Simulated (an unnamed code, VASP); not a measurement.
RbCl in VASP and in the unnamed code

INCAR

```
  ALGO = Normal
  EDIFF = 1E-6
  ENCUT = 500
  GGA = PE
  GGA_COMPAT = F
  ISIF = 2
  ISMEAR = -1
  LASPH = T
  LCHARG = F
  LREAL = F
  LWAVE = F
  NBANDS = 15
  NELM = 120
  PREC = Accurate
  SIGMA = 0.05
```

KPOINTS

```
k-points
0
Gamma
  7 7 7
```

POSCAR

```
RbCl
1.0
    0.0000000000      3.2740000000      3.2740000000
    3.2740000000      0.0000000000      3.2740000000
    3.2740000000      3.2740000000      0.0000000000
Rb Cl
1 1
Direct
    0.0000000000      0.0000000000      0.0000000000
    0.5000000000      0.5000000000      0.5000000000
```

File input.yaml:

```yaml
crystal:
  lattice:
    - [0.0, 3.274, 3.274]
    - [3.274, 0.0, 3.274]
    - [3.274, 3.274, 0.0]
  atoms:
    - { symbol: Rb, position: [0.0, 0.0, 0.0] }
    - { symbol: Cl, position: [0.5, 0.5, 0.5] }
kpoints:
  mp_grid: { grid: [7, 7, 7] }
scf:
  occupations: { method: fermi_dirac, width: 0.05 }
hamiltonian:
  xc: pbe
  pseudopotentials: { kind: all_electron, lapw: { basis_error: 0.001 } }
output:
  forces: true
  stress: true
  eigenvalues: true
  populations: true
```

Alike in both runs: task single point; functional PBE; k mesh 7 × 7 × 7; occupations fermi-dirac, width 0.05 eV; no spin polarisation.

```csv
,VASP,unnamed code
version,VASP 6.6.1,unnamed code
potentials or method,"VASP PAW PBE potentials, release 64 (Rb_sv, Cl), cutoff 500 eV","all-electron LAPW, scalar-relativistic"
```

```tsv
	VASP	unnamed code	unnamed code less VASP
gap on the k mesh at the Fermi level (eV)	5.05	5.05	+0.003
least direct gap on the mesh (eV)	5.05	5.05	+0.003
pressure (GPa)	1.2	1.2	0.00
```

The unnamed code ran all-electron here, and VASP with PAW potentials.

Run times:

- unnamed code: 3.4 s of wall time on 1 thread of an Arm Neoverse V2, started by `dft run input.yaml --threads 1 --pin off --max-ram 2560MiB --backend cpu --events-out ev --progress --plain --runs-dir out`.

Each time is that of a single run on a host shared with other jobs, which can slow it. A run may also have computed things that aren't shown. The unnamed code was a development build. These times show the scale of the cost.
